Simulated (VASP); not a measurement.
# TmHOs (P-6m2) in VASP: further runs

Runs on TmHOs. Level: PBE. Tasks: single point.

Program: VASP 6.6.1. These are calculated values, not measurements. Logs are shortened: lines on timing, memory, paths and dates and some standing lists are left out, and cuts for length are marked.

## (1) The cell of the first run

Symmetry: P-6m2, No. 187, hexagonal system. Conventional cell: a = 3.270 Å, b = 3.270 Å, c = 4.525 Å, α = 90.00°, β = 90.00°, γ = 120.00°. Tm (site symmetry -6m2) has 6 H at 2.95 Å and 6 Os at 2.95 Å and 6 Tm at 3.27 Å within 3.9 Å. H (site symmetry -6m2) has 3 Os at 1.89 Å within 2.5 Å. Within 2.5 Å of Os (site symmetry -6m2) lie 3 H at 1.89 Å.

The cell was built from a structure type or drawn by symmetry, and may not be a known phase.

## (2) Single point, PBE

INCAR reads:

```
SYSTEM = TmHOs
PREC = Accurate
ENCUT = 600
EDIFF = 1E-6
ISMEAR = 0
SIGMA = 0.2
LREAL = .False.
LASPH = .True.
NELM = 200
ALGO = Normal
ISIF = 2
LWAVE = .False.
LCHARG = .False.
GGA = PE
NBANDS = 16
GGA_COMPAT = .False.
LMAXMIX = 6
```

KPOINTS reads:

```
Automatic mesh
0
Gamma
  6 6 6
  0 0 0
```

POSCAR reads:

```
TmHOs
1.0
    3.2704701401      0.0000000000      0.0000000000
   -1.6352350700      2.8323102236      0.0000000000
    0.0000000000      0.0000000000      4.5249351141
Tm H Os
1 1 1
Direct
    0.0000000000      0.0000000000      0.0000000000
    0.6666666667      0.3333333333      0.5000000000
    0.3333333333      0.6666666667      0.5000000000
```

Potentials or basis: VASP PAW PBE potentials, release 64 (Tm_3, H, Os), 4f in core.

Run with:

```
> cat potpaw_PBE.64/Tm_3/POTCAR potpaw_PBE.64/H/POTCAR potpaw_PBE.64/Os/POTCAR > POTCAR
> mpirun -np 1 vasp_std > vasp.out
```

OUTCAR:

```text
SYSTEM = TmHOs
   PREC = Accurate
   ENCUT = 600
   EDIFF = 1E-6
   ISMEAR = 0
   LREAL = .False.
   LASPH = .True.
   NELM = 200
   ISIF = 2
   GGA = PE

 ion  position               nearest neighbor table
   1  0.000  0.000  0.000-   3 2.95   3 2.95   3 2.95   3 2.95   3 2.95   3 2.95
   2  0.667  0.333  0.500-   3 1.89   3 1.89   3 1.89
   3  0.333  0.667  0.500-   2 1.89   2 1.89   2 1.89   1 2.95   1 2.95   1 2.95   1 2.95   1 2.95
                             1 2.95

  LATTYP: Found a hexagonal cell.
 ALAT       =     3.2704701401
 C/A-ratio  =     1.3835732847

  Lattice vectors:

 A1 = (   3.2704701401,   0.0000000000,   0.0000000000)
 A2 = (  -1.6352350700,   2.8323102236,   0.0000000000)
 A3 = (   0.0000000000,   0.0000000000,   4.5249351141)

Analysis of symmetry for initial positions (statically):
=====================================================================
 Subroutine PRICEL returns:
 Original cell was already a primitive cell.

 Routine SETGRP: Setting up the symmetry group for a
 hexagonal supercell.

 Subroutine GETGRP returns: Found 12 space group operations
 (whereof 12 operations were pure point group operations)
 out of a pool of 24 trial point group operations.

The static configuration has the point symmetry D_3h.

Analysis of symmetry for dynamics (positions and initial velocities):
=====================================================================
 Subroutine PRICEL returns:
 Original cell was already a primitive cell.

 Routine SETGRP: Setting up the symmetry group for a
 hexagonal supercell.

 Subroutine GETGRP returns: Found 12 space group operations
 (whereof 12 operations were pure point group operations)
 out of a pool of 24 trial point group operations.

The dynamic configuration has the point symmetry D_3h.

 Subroutine INISYM returns: Found 12 space group operations
 (whereof 12 operations are pure point group operations),
 and found     1 'primitive' translations

----------------------------------------------------------------------------------------

                                     Primitive cell

  volume of cell :      41.9144

  direct lattice vectors                    reciprocal lattice vectors
     3.270470140  0.000000000  0.000000000     0.305766436  0.176534334  0.000000000
    -1.635235070  2.832310224  0.000000000     0.000000000  0.353068669  0.000000000
     0.000000000  0.000000000  4.524935114     0.000000000  0.000000000  0.220997644

  length of vectors
     3.270470140  3.270470140  4.524935114     0.353068669  0.353068669  0.220997644

  position of ions in fractional coordinates (direct lattice)
     0.000000000  0.000000000  0.000000000
     0.666666667  0.333333333  0.500000000
     0.333333333  0.666666667  0.500000000

  ion indices of the primitive-cell ions
   primitive index   ion index
                 1           1
                 2           2
                 3           3

----------------------------------------------------------------------------------------

 KPOINTS: Automatic mesh

Automatic generation of k-mesh.
 Grid dimensions read from file:
 generate k-points for:    6    6    6

 Generating k-lattice:

  Cartesian coordinates                     Fractional coordinates (reciprocal lattice)
     0.050961073  0.029422389  0.000000000     0.166666667 -0.000000000  0.000000000
     0.000000000  0.058844778  0.000000000     0.000000000  0.166666667  0.000000000
     0.000000000  0.000000000  0.036832941     0.000000000  0.000000000  0.166666667

  Length of vectors
     0.058844778  0.058844778  0.036832941

  Shift w.r.t. Gamma in fractional coordinates (k-lattice)
     0.000000000  0.000000000  0.000000000

 Subroutine IBZKPT returns following result:
 ===========================================

 Found     28 irreducible k-points:

 Following reciprocal coordinates:
            Coordinates               Weight
  0.000000  0.000000  0.000000      1.000000
  0.166667 -0.000000  0.000000      6.000000
  0.333333  0.000000  0.000000      6.000000
  0.500000 -0.000000  0.000000      3.000000
  0.166667  0.166667  0.000000      6.000000
  0.333333  0.166667  0.000000     12.000000
[... 16 lines left out ...]
  0.166667 -0.000000  0.500000      6.000000
  0.333333  0.000000  0.500000      6.000000
 [... further k-points ...]
   k-points           NKPTS =     28   k-points in BZ     NKDIM =     28   number of bands    NBANDS=     16
   number of dos      NEDOS =    301   number of ions     NIONS =      3
   total plane-waves  NPLWV =  28224
   dimension x,y,z NGX =    28 NGY =   28 NGZ =   36
   dimension x,y,z NGXF=    56 NGYF=   56 NGZF=   72
   ions per type =               1   1   1
   NGX,Y,Z   is equivalent  to a cutoff of  14.23, 14.23, 13.23 a.u.
   NGXF,Y,Z  is equivalent  to a cutoff of  28.47, 28.47, 26.45 a.u.
 SYSTEM =  TmHOs
   PREC   = accura    normal or accurate (medium, high low for compatibility)
   ISTART =      0    job   : 0-new  1-cont  2-samecut
   ICHARG =      2    charge: 1-file 2-atom 10-const
   ISPIN  =      1    spin polarized calculation?
   LNONCOLLINEAR =      F non collinear calculations
   LSORBIT =      F    spin-orbit coupling
   LASPH  =      T    aspherical Exc in radial PAW
   ENCUT  =  600.0 eV  44.10 Ry    6.64 a.u.   6.53  6.53  9.04*2*pi/ulx,y,z
   NELM   =    200;   NELMIN=  2; NELMDL= -5     # of ELM steps
   EDIFF  = 0.1E-05   stopping-criterion for ELM
   LREAL  =      F    real-space projection
[... 7 lines left out ...]
   TEBEG  =    0.0;   TEEND  =   0.0 temperature during run
   PSTRESS=    0.0 pullay stress
   NELECT =      18.0000    total number of electrons
   NUPDOWN=      -1.0000    fix difference up-down
   EMIN   =  10.00;   EMAX   =-10.00  energy-range for DOS
   EFERMI =   0.00;   METHOD = LEGACY
   ISMEAR =     0;   SIGMA  =   0.20  broadening in eV -4-tet -1-fermi 0-gaus
   EFERMI_NEDOS =   21; number of points for ismear=-14 and -15
   IALGO  =     38    algorithm
   IMIX   =      4    mixing-type and parameters
     AMIX     =   0.40;   BMIX     =  1.00
     AMIX_MAG =   1.60;   BMIX_MAG =  1.00
  volume/ion in A,a.u.               =      13.97        94.28
  Fermi-wavevector in a.u.,A,eV,Ry     =   1.235126  2.334049 20.756176  1.525536
  Thomas-Fermi vector in A             =   2.369788
   LORBIT       =      0    0 simple, 1 ext, 2 COOP (PROOUT), +10 PAW based schemes
   GGA     = PE    functional components
   LHFCALC =     F    Hartree Fock is set to
   AEXX    =    0.0000 exact exchange contribution
   IVDW    =     0    specifies the selected vdW correction
   LEPSILON=     F    determine dielectric tensor
   LRPA    =     F    only Hartree local field effects (RPA)
 non-spin polarized calculation
 Gauss-broadening in eV      SIGMA  =   0.20
  energy-cutoff  :      600.00
  volume of cell :       41.91
 maximum number of plane-waves:      1422
 NGX is ok and might be reduce to    28
   NGX = 13   NGY = 13   NGZ = 19

 number of electron      17.9999999 magnetization

 Free energy of the ion-electron system (eV)
  ---------------------------------------------------
  ext. energy  EPLUGINS =         0.00000000
  ---------------------------------------------------
  free energy    TOTEN  =       -18.74785614 eV

  energy without entropy =      -18.71726717  energy(sigma->0) =      -18.73256166

 E-fermi :   5.4505     XC(G=0): -11.8199

 val. band max:        5.3705737671   @ k =   0.3333   0.1667   0.3333
 cond. band min:       5.4538920942   @ k =   0.3333   0.0000   0.1667
 fundamental gap:      0.0833183271
 Fermi energy:         5.4505294190

 k-point     1 :       0.0000    0.0000    0.0000
  band No.  band energies     occupation
      1     -19.4242      2.00000
      2     -19.0988      2.00000
      3     -19.0988      2.00000
      4      -4.4795      2.00000
      5       0.5419      2.00000
      6       3.1271      2.00000
[... 8 lines left out ...]
     15      11.2362      0.00000
     16      11.2362      0.00000

 k-point     2 :       0.1667   -0.0000    0.0000
  band No.  band energies     occupation
      1     -19.3981      2.00000
      2     -19.3217      2.00000
      3     -19.1471      2.00000
      4      -3.8334      2.00000
      5       1.0666      2.00000
      6       2.3668      2.00000
[... 8 lines left out ...]
     15      11.4985      0.00000
     16      12.9337      0.00000

 k-point     3 :       0.3333    0.0000    0.0000
  band No.  band energies     occupation
      1     -19.7402      2.00000
      2     -19.3450      2.00000
      3     -19.2420      2.00000
      4      -2.4429      2.00000
      5       1.2437      2.00000
      6       2.4635      2.00000
[... 8 lines left out ...]
     15      11.9163      0.00000
     16      14.4334      0.00000

 k-point     4 :       0.5000   -0.0000    0.0000
  band No.  band energies     occupation
      1     -19.9377      2.00000
      2     -19.3180      2.00000
      3     -19.2887      2.00000
      4      -1.8444      2.00000
      5       1.5791      2.00000
      6       2.2396      2.00000
[... 8 lines left out ...]
     15      13.0516      0.00000
     16      13.3218      0.00000
[... 324 lines left out ...]
 k-point    22 :       0.0000    0.0000    0.5000
  band No.  band energies     occupation
      1     -19.5013      2.00000
      2     -19.0997      2.00000
      3     -19.0997      2.00000
      4      -3.6169      2.00000
      5       0.8876      2.00000
      6       2.9164      2.00000
[... 8 lines left out ...]
     15      11.3512      0.00000
     16      11.5752      0.00000

 k-point    23 :       0.1667   -0.0000    0.5000
  band No.  band energies     occupation
      1     -19.4573      2.00000
      2     -19.3158      2.00000
      3     -19.1494      2.00000
      4      -3.1663      2.00000
      5       1.3771      2.00000
      6       2.5094      2.00000
[... 8 lines left out ...]
     15      10.7465      0.00000
     16      12.8757      0.00000

 k-point    24 :       0.3333    0.0000    0.5000
  band No.  band energies     occupation
      1     -19.7243      2.00000
      2     -19.3694      2.00000
      3     -19.2471      2.00000
      4      -2.3336      2.00000
      5       1.5884      2.00000
      6       2.6342      2.00000
[... 8 lines left out ...]
     15      11.5439      0.00000
     16      12.8398      0.00000

 [... further k-points ...]

------------------------ aborting loop because EDIFF is reached ----------------------------------------

  FORCE on cell =-STRESS in cart. coord.  units (eV):
  Direction    XX          YY          ZZ          XY          YZ          ZX
  --------------------------------------------------------------------------------------
  -------------------------------------------------------------------------------------
  Total        0.3335118      0.3335118      0.2281962      0.0000000     -0.0000000     -0.0000000
  in kB       12.7484811     12.7484811      8.7227925      0.0000000     -0.0000000     -0.0000000
  external PRESSURE =      11.4065849 kB  Pullay stress =       0.0000000 kB

 VOLUME and BASIS-vectors are now :
 -----------------------------------------------------------------------------
  energy-cutoff  :      600.00
  volume of cell :       41.91
      direct lattice vectors                 reciprocal lattice vectors
     3.270470140  0.000000000  0.000000000     0.305766436  0.176534334  0.000000000
    -1.635235070  2.832310224  0.000000000     0.000000000  0.353068669  0.000000000
     0.000000000  0.000000000  4.524935114     0.000000000  0.000000000  0.220997644

 POSITION                                       TOTAL-FORCE (eV/Angst)
 -----------------------------------------------------------------------------------
      0.00000      0.00000      0.00000         0.000000     -0.000000      0.000000
      1.63524      0.94410      2.26247        -0.000000     -0.000000      0.000000
     -0.00000      1.88821      2.26247        -0.000000      0.000000      0.000000
 -----------------------------------------------------------------------------------
    total drift:                                0.000000     -0.000000     -0.000000

  FREE ENERGIE OF THE ION-ELECTRON SYSTEM (eV)
  ---------------------------------------------------
  free  energy   TOTEN  =       -18.7478561441 eV

  energy  without entropy=      -18.7172671664  energy(sigma->0) =      -18.73256166
```

Wall time 17 s (1 thread of Intel Xeon Platinum 8488C (Sapphire Rapids), shared host); peak memory 0.19 GiB.

What came out:

```
Free energy            : -18.7479 eV
Pressure               : 1.1 GPa
Band gap on the k mesh : zero (bands 9 and 10 overlap by 2.06 eV)
```

Levels at points of the mesh, in eV from the Fermi level:
| k point | band 7 | band 8 | band 9 | band 10 | band 11 | band 12 |
| --- | --- | --- | --- | --- | --- | --- |
| (0.00, 0.00, 0.00) | -2.32 | -0.86 | -0.86 | 1.18 | 1.86 | 2.48 |
| (0.50, 0.00, 0.00) | -2.68 | -1.79 | 0.24 | 0.80 | 1.08 | 2.15 |
| (0.00, 0.00, 0.50) | -2.53 | -1.60 | -1.17 | -1.17 | 1.77 | 3.72 |
| (0.50, 0.00, 0.50) | -1.69 | -1.01 | -0.66 | 0.22 | 1.42 | 2.25 |

Caveat: the k points lie up to 0.37 Å⁻¹ apart, too coarse for converged energies and pressures of a metal; spin-orbit coupling is left out, which moves the levels of the heavy elements; the 4f electrons are frozen in the core, so they carry no moment and show no levels.

## (3) Single point, PBE

This run uses another cell than the first one, of 23.83 Å³/atom.

INCAR reads:

```
ALGO = Normal
EDIFF = 1E-6
ENCUT = 600
GGA = PE
GGA_COMPAT = F
ISIF = 2
ISMEAR = 0
LASPH = T
LCHARG = F
LMAXMIX = 6
LREAL = F
LWAVE = F
NBANDS = 16
NELM = 200
PREC = Accurate
SIGMA = 0.2
```

KPOINTS reads:

```
k-points
0
Gamma
  6 6 5
```

POSCAR reads:

```
TmHOs
1.0
    4.6713683565      0.0000000000      0.0000000000
   -2.3356841783      4.0455236672      0.0000000000
    0.0000000000      0.0000000000      3.7836458142
Tm H Os
1 1 1
Direct
    0.3333333333      0.6666666667      0.0000000000
    0.3333333333      0.6666666667      0.5000000000
    0.6666666667      0.3333333333      0.0000000000
```

Potentials or basis: VASP PAW PBE potentials, release 64 (Tm_3, H, Os), 4f in core.

Run with:

```
> cat potpaw_PBE.64/Tm_3/POTCAR potpaw_PBE.64/H/POTCAR potpaw_PBE.64/Os/POTCAR > POTCAR
> mpirun -np 1 vasp_std > vasp.out
```

Run time: 25 s. Hardware: 1 thread of Intel Xeon Platinum 8488C (Sapphire Rapids), shared host; peak memory 0.23 GiB.

It converged, with:

```yaml
Free_energy: -14.5365 eV
Pressure: 0.6 GPa
Band_gap_on_the_k_mesh: zero (bands 9 and 10 overlap by 0.39 eV)
```

Stress tensor (GPa, compression positive):
```
0.72 0.00 0.00
0.00 0.72 0.00
0.00 0.00 0.25
```

Levels at points of the mesh, in eV from the Fermi level:
| k point | band 6 | band 7 | band 8 | band 9 | band 10 | band 11 | band 12 | band 13 |
| --- | --- | --- | --- | --- | --- | --- | --- | --- |
| (0.00, 0.00, 0.00) | -0.63 | 0.01 | 0.01 | 0.08 | 0.08 | 2.59 | 2.59 | 5.91 |
| (0.50, 0.00, 0.00) | -1.24 | -0.62 | -0.51 | -0.07 | 0.10 | 1.16 | 4.39 | 4.78 |

Caveat: spin-orbit coupling is left out, which moves the levels of the heavy elements; the 4f electrons are frozen in the core, so they carry no moment and show no levels. Spin polarisation is off, so any magnetic state and its effect on volume and gap are missing.

## (4) Single point, PBE

INCAR reads:

```
  PREC = Accurate
  ENCUT = 600
  EDIFF = 1E-6
  ISMEAR = 0
  SIGMA = 0.2
  LREAL = False
  LASPH = True
  NELM = 200
  ALGO = Normal
  ISIF = 2
  LWAVE = False
  LCHARG = True
  GGA = PE
  LELF = True
  LVHAR = True
  NBANDS = 27
  GGA_COMPAT = False
  LMAXMIX = 6
```

KPOINTS reads:

```
regular mesh
0
Gamma
  5 5 3
```

POSCAR reads:

```
TmHOs
1.0
    3.3553407223      0.0000000000      0.0000000000
   -1.6776703612      2.9058103039      0.0000000000
    0.0000000000      0.0000000000      8.7273663185
Tm H Os
2 2 2
Direct
    0.0000000000      0.0000000000      0.0000000000
    0.0000000000      0.0000000000      0.5000000000
    0.3333333333      0.6666666667      0.2517615744
    0.3333333333      0.6666666667      0.7482384256
    0.6666666667      0.3333333333      0.2499760575
    0.6666666667      0.3333333333      0.7500239425
```

Potentials or basis: VASP PAW PBE potentials, release 64 (Tm_3, H, Os), 4f in core.

Run with:

```
> cat potpaw_PBE.64/Tm_3/POTCAR potpaw_PBE.64/H/POTCAR potpaw_PBE.64/Os/POTCAR > POTCAR
> mpirun -np 1 vasp_std > vasp.out
```

OUTCAR:

```text
PREC = Accurate
   ENCUT = 600
   EDIFF = 1E-6
   ISMEAR = 0
   LREAL = False
   LASPH = True
   NELM = 200
   ISIF = 2
   GGA = PE

 ion  position               nearest neighbor table
   1  0.000  0.000  0.000-   5 2.92   6 2.92   5 2.92   6 2.92   5 2.92   6 2.92
   2  0.000  0.000  0.500-   5 2.92   6 2.92   5 2.92   6 2.92   5 2.92   6 2.92
   3  0.333  0.667  0.252-   5 1.94   5 1.94   5 1.94
   4  0.333  0.667  0.748-   6 1.94   6 1.94   6 1.94
   5  0.667  0.333  0.250-   3 1.94   3 1.94   3 1.94   1 2.92   1 2.92   1 2.92   2 2.92   2 2.92
                             2 2.92
[... 494 lines left out ...]
  Total        0.5457512      0.5457512      0.4193597     -0.0000000     -0.0000000      0.0000000
  in kB       10.2758597     10.2758597      7.8960559     -0.0000000     -0.0000000      0.0000000
  external PRESSURE =       9.4825918 kB  Pullay stress =       0.0000000 kB

 VOLUME and BASIS-vectors are now :
 -----------------------------------------------------------------------------
  energy-cutoff  :      600.00
  volume of cell :       85.09
      direct lattice vectors                 reciprocal lattice vectors
     3.355340722  0.000000000  0.000000000     0.298032326  0.172069044  0.000000000
    -1.677670361  2.905810304  0.000000000     0.000000000  0.344138087  0.000000000
     0.000000000  0.000000000  8.727366318     0.000000000  0.000000000  0.114582105

 POSITION                                       TOTAL-FORCE (eV/Angst)
 -----------------------------------------------------------------------------------
      0.00000      0.00000      0.00000        -0.000000     -0.000000      0.000000
      0.00000      0.00000      4.36368        -0.000000     -0.000000      0.000000
     -0.00000      1.93721      2.19722        -0.000000     -0.000000      0.000352
     -0.00000      1.93721      6.53015        -0.000000     -0.000000     -0.000352
      1.67767      0.96860      2.18163         0.000000      0.000000      0.006024
      1.67767      0.96860      6.54573         0.000000      0.000000     -0.006024
 -----------------------------------------------------------------------------------
    total drift:                               -0.000000      0.000000      0.000000

  FREE ENERGIE OF THE ION-ELECTRON SYSTEM (eV)
  ---------------------------------------------------
  free  energy   TOTEN  =       -37.3835876987 eV

  energy  without entropy=      -37.2937976251  energy(sigma->0) =      -37.33869266
```

Wall time 36 s (1 thread of Intel Xeon Platinum 8488C (Sapphire Rapids), shared host); peak memory 0.23 GiB.

What came out:

| Quantity | Value |
| --- | --- |
| Free energy | -37.3836 eV |
| Pressure | 0.9 GPa |
| Largest force | 0.006 eV/Å |
| Band gap on the k mesh | zero (bands 18 and 19 overlap by 1.78 eV) |

Forces in eV/Å, atoms in the order of the input:
```
Tm   0.000  0.000  0.000
Tm   0.000  0.000  0.000
H    0.000  0.000  0.000
H    0.000  0.000  0.000
Os   0.000  0.000  0.006
Os   0.000  0.000 -0.006
```

Caveat: the k points lie up to 0.43 Å⁻¹ apart, too coarse for converged energies and pressures of a metal; spin-orbit coupling is left out, which moves the levels of the heavy elements; the 4f electrons are frozen in the core, so they carry no moment and show no levels.

## (5) Summary

| cell | k mesh | gap on the mesh (eV) | pressure (GPa) |
| --- | --- | --- | --- |
| a = 3.270, b = 3.270, c = 4.525 Å, angles 90.0, 90.0, 120.0°, 3 atoms, atomic positions A | 6 × 6 × 6 | none | 1.1 |
| a = 4.671, b = 4.671, c = 3.784 Å, angles 90.0, 90.0, 120.0°, 3 atoms, atomic positions B | 6 × 6 × 5 | none | 0.6 |
| a = 3.355, b = 3.355, c = 8.727 Å, angles 90.0, 90.0, 120.0°, 6 atoms, atomic positions C | 5 × 5 × 3 | none | 0.9 |

Alike in all rows: task single point; level PBE; potentials or basis VASP PAW PBE potentials, release 64 (Tm_3, H, Os), 4f in core; no spin polarisation; cutoff (eV) 600; smearing gaussian 0.2 eV.

Caveats: some runs use coarse meshes; spin-orbit coupling is left out, which moves the levels of the heavy elements; the 4f electrons are frozen in the core, so they carry no moment and show no levels.

Absolute energies hang on the potentials; compare differences alone.
